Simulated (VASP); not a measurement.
# ZnS (F-43m) in VASP: notebook

ZnS is run at these levels: PBE; tasks: single point.

Everything below comes from runs of VASP 6.6.1. Logs are shortened: lines on timing, memory, paths and dates and some standing lists are left out, and cuts for length are marked.

## 1. The cell of the first run

The structure is cubic, space group F-43m (No. 216). The conventional cell has a = 4.968 Å, b = 4.968 Å, c = 4.968 Å, α = 90.00°, β = 90.00°, γ = 90.00°. Zn (site symmetry -43m) has 4 S at 2.15 Å within 2.8 Å. S (site symmetry -43m) has 4 Zn at 2.15 Å within 2.8 Å.

## 2. Single point, PBE

The input, INCAR:

```
ALGO = Normal
EDIFF = 1E-6
ENCUT = 520
GGA = PE
ISIF = 2
ISMEAR = 0
LASPH = True
LCHARG = False
LREAL = False
LWAVE = False
NBANDS = 16
NELM = 60
PREC = Accurate
SIGMA = 0.01
```

The input, KPOINTS:

```
k-points
0
Gamma
  10 10 10
```

The input, POSCAR:

```
ZnS
1.0
    0.0000000000      2.4839667134      2.4839667134
    2.4839667134      0.0000000000      2.4839667134
    2.4839667134      2.4839667134      0.0000000000
Zn S
1 1
Direct
    0.0000000000      0.0000000000      0.0000000000
    0.7500000000      0.7500000000      0.7500000000
```

Potentials or basis: VASP PAW PBE potentials, release 64 (Zn, S).

On the command line:

```console
cat potpaw_PBE.64/Zn/POTCAR potpaw_PBE.64/S/POTCAR > POTCAR
mpirun -np 1 vasp_std > vasp.out
```

OUTCAR:

```text
EDIFF = 1E-6
   ENCUT = 520
   GGA = PE
   ISIF = 2
   ISMEAR = 0
   LASPH = True
   LREAL = False
   NELM = 60
   PREC = Accurate

 ion  position               nearest neighbor table
   1  0.000  0.000  0.000-   2 2.15   2 2.15   2 2.15   2 2.15
   2  0.750  0.750  0.750-   1 2.15   1 2.15   1 2.15   1 2.15

  LATTYP: Found a face centered cubic cell.
 ALAT       =     4.9679334268

  Lattice vectors:

 A1 = (   0.0000000000,   2.4839667134,   2.4839667134)
 A2 = (   2.4839667134,   0.0000000000,   2.4839667134)
 A3 = (   2.4839667134,   2.4839667134,   0.0000000000)

Analysis of symmetry for initial positions (statically):
=====================================================================
 Subroutine PRICEL returns:
 Original cell was already a primitive cell.

 Routine SETGRP: Setting up the symmetry group for a
 face centered cubic supercell.

 Subroutine GETGRP returns: Found 24 space group operations
 (whereof 24 operations were pure point group operations)
 out of a pool of 48 trial point group operations.

The static configuration has the point symmetry T_d .

Analysis of symmetry for dynamics (positions and initial velocities):
=====================================================================
 Subroutine PRICEL returns:
 Original cell was already a primitive cell.

 Routine SETGRP: Setting up the symmetry group for a
 face centered cubic supercell.

 Subroutine GETGRP returns: Found 24 space group operations
 (whereof 24 operations were pure point group operations)
 out of a pool of 48 trial point group operations.

The dynamic configuration has the point symmetry T_d .

 Subroutine INISYM returns: Found 24 space group operations
 (whereof 24 operations are pure point group operations),
 and found     1 'primitive' translations

----------------------------------------------------------------------------------------

                                     Primitive cell

  volume of cell :      30.6526

  direct lattice vectors                    reciprocal lattice vectors
     0.000000000  2.483966713  2.483966713    -0.201290942  0.201290942  0.201290942
     2.483966713  0.000000000  2.483966713     0.201290942 -0.201290942  0.201290942
     2.483966713  2.483966713  0.000000000     0.201290942  0.201290942 -0.201290942

  length of vectors
     3.512859415  3.512859415  3.512859415     0.348646139  0.348646139  0.348646139

  position of ions in fractional coordinates (direct lattice)
     0.000000000  0.000000000  0.000000000
     0.750000000  0.750000000  0.750000000

  ion indices of the primitive-cell ions
   primitive index   ion index
                 1           1
                 2           2

----------------------------------------------------------------------------------------

 KPOINTS: k-points

Automatic generation of k-mesh.
 Grid dimensions read from file:
 generate k-points for:   10   10   10

 Generating k-lattice:

  Cartesian coordinates                     Fractional coordinates (reciprocal lattice)
    -0.020129094  0.020129094  0.020129094     0.100000000  0.000000000  0.000000000
     0.020129094 -0.020129094  0.020129094     0.000000000  0.100000000  0.000000000
     0.020129094  0.020129094 -0.020129094     0.000000000  0.000000000  0.100000000

  Length of vectors
     0.034864614  0.034864614  0.034864614

  Shift w.r.t. Gamma in fractional coordinates (k-lattice)
     0.000000000  0.000000000  0.000000000

 Subroutine IBZKPT returns following result:
 ===========================================

 Found     47 irreducible k-points:

 Following reciprocal coordinates:
            Coordinates               Weight
  0.000000  0.000000  0.000000      1.000000
  0.100000  0.000000  0.000000      8.000000
  0.200000  0.000000  0.000000      8.000000
  0.300000  0.000000  0.000000      8.000000
  0.400000  0.000000  0.000000      8.000000
  0.500000  0.000000  0.000000      4.000000
[... 16 lines left out ...]
  0.300000  0.300000  0.000000      6.000000
  0.400000  0.300000  0.000000     24.000000
 [... further k-points ...]
   k-points           NKPTS =     47   k-points in BZ     NKDIM =     47   number of bands    NBANDS=     16
   number of dos      NEDOS =    301   number of ions     NIONS =      2
   total plane-waves  NPLWV =  21952
   dimension x,y,z NGX =    28 NGY =   28 NGZ =   28
   dimension x,y,z NGXF=    56 NGYF=   56 NGZF=   56
   ions per type =               1   1
   NGX,Y,Z   is equivalent  to a cutoff of  13.25, 13.25, 13.25 a.u.
   NGXF,Y,Z  is equivalent  to a cutoff of  26.50, 26.50, 26.50 a.u.
 SYSTEM =  unknown system
   PREC   = accura    normal or accurate (medium, high low for compatibility)
   ISTART =      0    job   : 0-new  1-cont  2-samecut
   ICHARG =      2    charge: 1-file 2-atom 10-const
   ISPIN  =      1    spin polarized calculation?
   LNONCOLLINEAR =      F non collinear calculations
   LSORBIT =      F    spin-orbit coupling
   LASPH  =      T    aspherical Exc in radial PAW
   ENCUT  =  520.0 eV  38.22 Ry    6.18 a.u.   6.53  6.53  6.53*2*pi/ulx,y,z
   NELM   =     60;   NELMIN=  2; NELMDL= -5     # of ELM steps
   EDIFF  = 0.1E-05   stopping-criterion for ELM
   LREAL  =      F    real-space projection
   EDIFFG = 0.1E-04   stopping-criterion for IOM
   NSW    =      0    number of steps for IOM
   IBRION =     -1    ionic relax: 0-MD 1-quasi-New 2-CG
   NFREE  =      0    steps in history (QN), initial steepest desc. (CG)
   ISIF   =      2    stress and relaxation
   ISYM   =      2    0-nonsym 1-usesym 2-fastsym
   POTIM  = 0.5000    time-step for ionic-motion
   TEBEG  =    0.0;   TEEND  =   0.0 temperature during run
   PSTRESS=    0.0 pullay stress
   NELECT =      18.0000    total number of electrons
   NUPDOWN=      -1.0000    fix difference up-down
   EMIN   =  10.00;   EMAX   =-10.00  energy-range for DOS
   EFERMI =   0.00;   METHOD = LEGACY
   ISMEAR =     0;   SIGMA  =   0.01  broadening in eV -4-tet -1-fermi 0-gaus
   EFERMI_NEDOS =   21; number of points for ismear=-14 and -15
   IALGO  =     38    algorithm
   IMIX   =      4    mixing-type and parameters
     AMIX     =   0.40;   BMIX     =  1.00
     AMIX_MAG =   1.60;   BMIX_MAG =  1.00
  volume/ion in A,a.u.               =      15.33       103.43
  Fermi-wavevector in a.u.,A,eV,Ry     =   1.370913  2.590650 25.570823  1.879402
  Thomas-Fermi vector in A             =   2.496657
   LORBIT       =      0    0 simple, 1 ext, 2 COOP (PROOUT), +10 PAW based schemes
   GGA     = PE    functional components
   LHFCALC =     F    Hartree Fock is set to
   AEXX    =    0.0000 exact exchange contribution
   IVDW    =     0    specifies the selected vdW correction
   LEPSILON=     F    determine dielectric tensor
   LRPA    =     F    only Hartree local field effects (RPA)
 non-spin polarized calculation
 Gauss-broadening in eV      SIGMA  =   0.01
  energy-cutoff  :      520.00
  volume of cell :       30.65
 maximum number of plane-waves:       869
 NGX is ok and might be reduce to    28

 number of electron      17.9999996 magnetization

 Free energy of the ion-electron system (eV)
  ---------------------------------------------------
  ext. energy  EPLUGINS =         0.00000000
  ---------------------------------------------------
  free energy    TOTEN  =        -6.01212178 eV

  energy without entropy =       -6.01212178  energy(sigma->0) =       -6.01212178

 E-fermi :   4.9579     XC(G=0): -10.8719

 val. band max:        4.8523592414   @ k =   0.0000   0.0000   0.0000
 cond. band min:       7.5686955979   @ k =   0.5000   0.5000   0.0000
 fundamental gap:      2.7163363565
 Fermi energy:         4.9579343033

 k-point     1 :       0.0000    0.0000    0.0000
  band No.  band energies     occupation
      1     -10.4031      2.00000
      2      -2.8815      2.00000
      3      -2.8815      2.00000
      4      -2.8815      2.00000
      5      -2.0415      2.00000
      6      -2.0415      2.00000
[... 8 lines left out ...]
     15      16.8318      0.00000
     16      18.1422      0.00000

 k-point     2 :       0.1000    0.0000    0.0000
  band No.  band energies     occupation
      1     -10.2904      2.00000
      2      -2.8986      2.00000
      3      -2.8591      2.00000
      4      -2.8591      2.00000
      5      -2.0445      2.00000
      6      -2.0445      2.00000
[... 8 lines left out ...]
     15      16.2972      0.00000
     16      18.6301      0.00000

 k-point     3 :       0.2000    0.0000    0.0000
  band No.  band energies     occupation
      1      -9.9746      2.00000
      2      -2.9267      2.00000
      3      -2.8043      2.00000
      4      -2.8043      2.00000
      5      -2.0457      2.00000
      6      -2.0457      2.00000
[... 8 lines left out ...]
     15      15.8099      0.00000
     16      18.1169      0.00000

 k-point     4 :       0.3000    0.0000    0.0000
  band No.  band energies     occupation
      1      -9.5312      2.00000
      2      -2.8995      2.00000
      3      -2.7469      2.00000
      4      -2.7469      2.00000
      5      -2.0302      2.00000
      6      -2.0302      2.00000
[... 8 lines left out ...]
     15      16.3314      0.00000
     16      17.5603      0.00000

 k-point     5 :       0.4000    0.0000    0.0000
  band No.  band energies     occupation
      1      -9.1128      2.00000
      2      -2.7178      2.00000
      3      -2.7119      2.00000
      4      -2.7119      2.00000
      5      -2.0003      2.00000
      6      -2.0003      2.00000
[... 8 lines left out ...]
     15      17.7363      0.00000
     16      17.8458      0.00000

 k-point     6 :       0.5000    0.0000    0.0000
  band No.  band energies     occupation
      1      -8.9338      2.00000
      2      -2.7016      2.00000
      3      -2.7016      2.00000
      4      -2.4473      2.00000
      5      -1.9841      2.00000
      6      -1.9841      2.00000
[... 8 lines left out ...]
     15      18.8359      0.00000
     16      18.8359      0.00000

 k-point     7 :       0.1000    0.1000    0.0000
  band No.  band energies     occupation
      1     -10.2528      2.00000
      2      -2.9206      2.00000
      3      -2.8428      2.00000
      4      -2.8428      2.00000
      5      -2.0642      2.00000
      6      -2.0278      2.00000
[... 8 lines left out ...]
     15      16.9667      0.00000
     16      19.1042      0.00000

 k-point     8 :       0.2000    0.1000    0.0000
  band No.  band energies     occupation
      1     -10.0042      2.00000
      2      -2.9560      2.00000
      3      -2.7936      2.00000
      4      -2.7889      2.00000
      5      -2.0819      2.00000
      6      -2.0158      2.00000
[... 8 lines left out ...]
     15      16.8008      0.00000
     16      19.3765      0.00000

 k-point     9 :       0.3000    0.1000    0.0000
  band No.  band energies     occupation
      1      -9.6005      2.00000
      2      -2.9518      2.00000
      3      -2.7352      2.00000
      4      -2.7258      2.00000
      5      -2.0758      2.00000
      6      -1.9999      2.00000
[... 8 lines left out ...]
     15      17.0780      0.00000
     16      18.6112      0.00000
[... 172 lines left out ...]
 k-point    19 :       0.5000    0.2000    0.0000
  band No.  band energies     occupation
      1      -8.7850      2.00000
      2      -2.8349      2.00000
      3      -2.5755      2.00000
      4      -2.4507      2.00000
      5      -1.9691      2.00000
      6      -1.8766      2.00000
[... 8 lines left out ...]
     15      18.9168      0.00000
     16      20.6985      0.00000

 k-point    20 :      -0.4000    0.2000    0.0000
  band No.  band energies     occupation
      1      -8.7428      2.00000
      2      -2.7545      2.00000
      3      -2.5875      2.00000
      4      -2.3395      2.00000
      5      -2.0142      2.00000
      6      -1.8789      2.00000
[... 8 lines left out ...]
     15      17.7969      0.00000
     16      20.2752      0.00000

 k-point    21 :      -0.3000    0.2000    0.0000
  band No.  band energies     occupation
      1      -8.9887      2.00000
      2      -2.7268      2.00000
      3      -2.6741      2.00000
      4      -2.6313      2.00000
      5      -2.0659      2.00000
      6      -1.9516      2.00000
[... 8 lines left out ...]
     15      19.2928      0.00000
     16      20.3901      0.00000

 k-point    22 :      -0.2000    0.2000    0.0000
  band No.  band energies     occupation
      1      -9.3815      2.00000
      2      -2.8820      2.00000
      3      -2.7265      2.00000
      4      -2.7010      2.00000
      5      -2.0878      2.00000
      6      -1.9742      2.00000
[... 8 lines left out ...]
     15      18.7302      0.00000
     16      20.5033      0.00000

 k-point    23 :       0.3000    0.3000    0.0000
  band No.  band energies     occupation
      1      -9.2357      2.00000
      2      -3.1282      2.00000
      3      -2.5597      2.00000
      4      -2.5597      2.00000
      5      -2.1282      2.00000
      6      -1.9471      2.00000
[... 8 lines left out ...]
     15      17.9410      0.00000
     16      23.2495      0.00000

 k-point    24 :       0.4000    0.3000    0.0000
  band No.  band energies     occupation
      1      -8.9050      2.00000
      2      -3.1237      2.00000
      3      -2.4828      2.00000
      4      -2.4808      2.00000
      5      -2.0507      2.00000
      6      -1.9326      2.00000
[... 8 lines left out ...]
     15      18.6429      0.00000
     16      22.4550      0.00000

 [... further k-points ...]
[... 5 lines left out ...]
  --------------------------------------------------------------------------------------
  -------------------------------------------------------------------------------------
  Total        6.7672471      6.7672471      6.7672471     -0.0000000     -0.0000000      0.0000000
  in kB      353.7164869    353.7164869    353.7164869     -0.0000000     -0.0000000      0.0000000
  external PRESSURE =     353.7164869 kB  Pullay stress =       0.0000000 kB

 VOLUME and BASIS-vectors are now :
 -----------------------------------------------------------------------------
  energy-cutoff  :      520.00
  volume of cell :       30.65
      direct lattice vectors                 reciprocal lattice vectors
     0.000000000  2.483966713  2.483966713    -0.201290942  0.201290942  0.201290942
     2.483966713  0.000000000  2.483966713     0.201290942 -0.201290942  0.201290942
     2.483966713  2.483966713  0.000000000     0.201290942  0.201290942 -0.201290942

 POSITION                                       TOTAL-FORCE (eV/Angst)
 -----------------------------------------------------------------------------------
      0.00000      0.00000      0.00000         0.000000      0.000000      0.000000
      3.72595      3.72595      3.72595        -0.000000     -0.000000     -0.000000
 -----------------------------------------------------------------------------------
    total drift:                               -0.000002     -0.000002     -0.000002

  FREE ENERGIE OF THE ION-ELECTRON SYSTEM (eV)
  ---------------------------------------------------
  free  energy   TOTEN  =        -6.0121217766 eV

  energy  without entropy=       -6.0121217766  energy(sigma->0) =       -6.01212178
```

Wall time 23 s (1 thread of Intel Xeon Platinum 8259CL at 2.50GHz (Skylake/Cascade Lake), shared host); peak memory 0.16 GiB.

What came out:

```yaml
Free_energy: -6.0121 eV
Pressure: 35.4 GPa
Band_gap_on_the_k_mesh: 2.72 eV (least direct gap 3.29 eV)
```

Levels at points of the mesh, in eV from the valence-band top:
```
           k point  band 7  band 8  band 9  band 10  band 11  band 12
(0.00, 0.00, 0.00)    0.00    0.00    0.00     3.29     6.06     6.06
(0.50, 0.00, 0.00)   -6.52   -1.30   -1.30     3.73     6.62     6.62
(0.50, 0.50, 0.00)   -5.67   -3.29   -3.29     2.72     3.79    13.07
```

Caveat: the cell stands under pressure. A k mesh can miss the band edges.

## 3. Single point, PBE

This run uses another cell than the first one, of 18.55 Å³/atom.

The input, INCAR:

```
ALGO = Normal
EDIFF = 1E-6
ENCUT = 520
GGA = PE
ISIF = 2
ISMEAR = 0
LASPH = True
LCHARG = True
LELF = True
LREAL = False
LVHAR = True
LWAVE = False
NBANDS = 16
NELM = 100
PREC = Accurate
SIGMA = 0.01
```

KPOINTS is that of step 2.

The input, POSCAR:

```
ZnS
1.0
    0.0000000000      2.6469815675      2.6469815675
    2.6469815675      0.0000000000      2.6469815675
    2.6469815675      2.6469815675      0.0000000000
Zn S
1 1
Direct
    0.0000000000      0.0000000000      0.0000000000
    0.7500000000      0.7500000000      0.7500000000
```

Potentials or basis: VASP PAW PBE potentials, release 64 (Zn, S).

On the command line:

```console
cat potpaw_PBE.64/Zn/POTCAR potpaw_PBE.64/S/POTCAR > POTCAR
mpirun -np 1 vasp_std > vasp.out
```

It took 23 s on 1 thread of Intel Xeon Platinum 8259CL at 2.50GHz (Skylake/Cascade Lake), shared host; peak memory 0.17 GiB.

It converged, with:

| Property | Result |
| --- | --- |
| Free energy | -6.7831 eV |
| Pressure | 7.1 GPa |
| Band gap on the k mesh | 2.39 eV |

Levels at points of the mesh, in eV from the valence-band top:
| k point | band 5 | band 6 | band 7 | band 8 | band 9 | band 10 | band 11 | band 12 | band 13 | band 14 |
| --- | --- | --- | --- | --- | --- | --- | --- | --- | --- | --- |
| (0.00, 0.00, 0.00) | -6.03 | -6.03 | 0.00 | 0.00 | 0.00 | 2.39 | 6.35 | 6.35 | 6.35 | 11.83 |
| (0.50, 0.00, 0.00) | -6.00 | -5.83 | -5.69 | -0.96 | -0.96 | 3.43 | 6.88 | 6.88 | 9.10 | 12.46 |
| (0.50, 0.50, 0.00) | -5.94 | -5.79 | -4.80 | -2.45 | -2.45 | 3.26 | 4.05 | 11.43 | 12.39 | 12.39 |

Caveat: the cell stands under pressure.
